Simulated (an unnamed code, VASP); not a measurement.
# Fe2O3 in VASP and in the unnamed code

```
Fe O
1.0
     2.51900    1.45435    4.59067
    -2.51900    1.45435    4.59067
     0.00000   -2.90869    4.59067
Fe O
4 6
Direct
  0.35530 0.35530 0.35530
  0.14470 0.14470 0.14470
  0.64470 0.64470 0.64470
  0.85530 0.85530 0.85530
  0.55590 0.94410 0.25000
  0.25000 0.55590 0.94410
  0.94410 0.25000 0.55590
  0.44410 0.05590 0.75000
  0.75000 0.44410 0.05590
  0.05590 0.75000 0.44410
```

Alike in both runs: task relaxation of cell and atoms; functional PBE; k mesh 6 × 6 × 6; occupations gaussian, width 0.05 eV; collinear spin.

|  | VASP | unnamed code |
| --- | --- | --- |
| version | VASP 6.6.1 | unnamed code |
| potentials or method | VASP PAW PBE potentials, release 64 (Fe, O) | scalar-relativistic, plane waves, PAW |
| plane-wave cutoff (eV) | 600 | 420 |
| valence electrons in the cell | 68 | 100 |

```csv
,VASP,unnamed code,unnamed code less VASP
"gap on the k mesh at the Fermi level, each at its own relaxed structure (eV)",none,none,-
net moment per atom (μB),0.40,0.40,0.000
size of the moment on the site where the two differ most (μB),0.94,0.86,-0.081
relaxed volume (Å³/atom),8.79,8.75,-0.044
relaxed length of the cell vector where the two differ most in proportion (Å),5.226,5.220,-0.0058
```

Site moments also hang on the region over which each program counts them. A gap of «none» marks a metal or a gap that the smearing closes. VASP's potentials hold 68 valence electrons a cell and the unnamed code's 100, so a difference there can come from the potentials and not from the codes. The unnamed code's warnings: given moment on shells.

How long it took:

|  | VASP | unnamed code |
| --- | --- | --- |
| wall time | not given | 77 s |
| run on | 4 cores (one MPI rank each) | 4 threads |
| processor | Intel Xeon 6975P-C (Granite Rapids) | Intel Xeon Platinum 8488C (Sapphire Rapids) |
| launch command | `mpirun -np 4 vasp_std > vasp.out` | `dft run input.yaml --threads 4 --pin off --max-ram 10240MiB --backend cpu --events-out ev --progress --plain --runs-dir out` |

Each run was timed once on a host shared with other jobs, which can slow it. The unnamed code's time covers its whole relaxation, of 12 steps. The unnamed code was a development build.
